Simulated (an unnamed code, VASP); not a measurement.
**KSiH in VASP and in the unnamed code**

```
K Si H
1.0
     4.16553    0.00000    0.00000
    -2.08276    3.60745    0.00000
     0.00000    0.00000    4.43370
K Si H
1 1 1
Direct
  0.00000 0.00000 0.00000
  0.33333 0.66667 0.50000
  0.66667 0.33333 0.50000
```

Change from the starting cell: species swapped into the EuAlSi type (P-6m2, No. 187).

Alike in both runs: task relaxation of cell and atoms; functional PBE; k mesh 12 × 12 × 10; occupations gaussian, width 0.1 eV; no spin polarisation.

|  | VASP | unnamed code |
| --- | --- | --- |
| version | VASP 6.6.1 | unnamed code |
| potentials or method | VASP PAW PBE potentials, release 64 (K_sv, Si, H) | scalar-relativistic, plane waves, PAW |
| plane-wave cutoff (eV) | 500 | 420 |
| valence electrons in the cell | 14 | 14 |

|  | VASP | unnamed code | unnamed code less VASP |
| --- | --- | --- | --- |
| gap on the k mesh at the Fermi level, each at its own relaxed structure (eV) | none | none | - |
| relaxed volume (Å³/atom) | 19.38 | 19.38 | +0.002 |
| relaxed length of the cell vector where the two differ most in proportion (Å) | 5.595 | 5.603 | +0.0074 |

A gap of «none» marks a metal or a gap that the smearing closes.

How long it took:

- unnamed code: 147 s of wall time on 1 thread of an Intel Xeon at 2.7 GHz, started by `dft run input.yaml --threads 1 --pin off --max-ram 2560MiB --backend cpu --events-out ev --progress --plain --runs-dir out`.

Each run was timed once on a shared host, so it is rough. The unnamed code's time covers its whole relaxation, of 12 steps. The unnamed code was a development build. These times show the scale of the cost.
